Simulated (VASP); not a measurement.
Wanted: the native input for a VASP 6.6.1 run.

- Task: single point
- Functional: LDA
- Potentials or basis: VASP PAW LDA potentials, release 64 (C)
- Cutoff: 520 eV
- k mesh: 16 × 16 × 16
- Occupations: fermi-dirac, width 0.03 eV
- Spin: no spin polarisation
- Dipole correction: no
- Further INCAR settings: ALGO = Normal; EDIFF = 1e-06; NBANDS = 8

The structure of C lies in POSCAR:

```
C
1.0
    0.0000000000      1.5429626004      1.5429626004
    1.5429626004      0.0000000000      1.5429626004
    1.5429626004      1.5429626004      0.0000000000
C
1
Direct
    0.0000000000      0.0000000000      0.0000000000
```

One way to write it, as run:

INCAR

```
SYSTEM = C
PREC = Accurate ; ENCUT = 520
EDIFF = 1E-6 ; ISMEAR = -1
SIGMA = 0.03 ; LREAL = .False.
LASPH = .True. ; NELM = 80
ALGO = Normal ; ISIF = 2
LWAVE = .False. ; LCHARG = .False.
NBANDS = 8
```

KPOINTS

```
Automatic mesh
0
Gamma
  16 16 16
  0 0 0
```

Potentials or basis: VASP PAW LDA potentials, release 64 (C).

Launch:

```sh
$ cat potpaw_LDA.64/C/POTCAR > POTCAR
$ mpirun -np 1 vasp_std > vasp.out
```

Results of the run:

```json
{"Pressure": "-9.7 GPa", "Band gap on the k mesh": "zero (band 2 reaches 15.35 eV, above the bottom of band 3 at 4.04 eV)"}
```

Wall time 4.4 s on 1 thread of Intel(R) Xeon(R) Platinum 8259CL CPU @ 2.50GHz (Skylake/Cascade Lake) (shared host), peak memory 0.11 GiB.
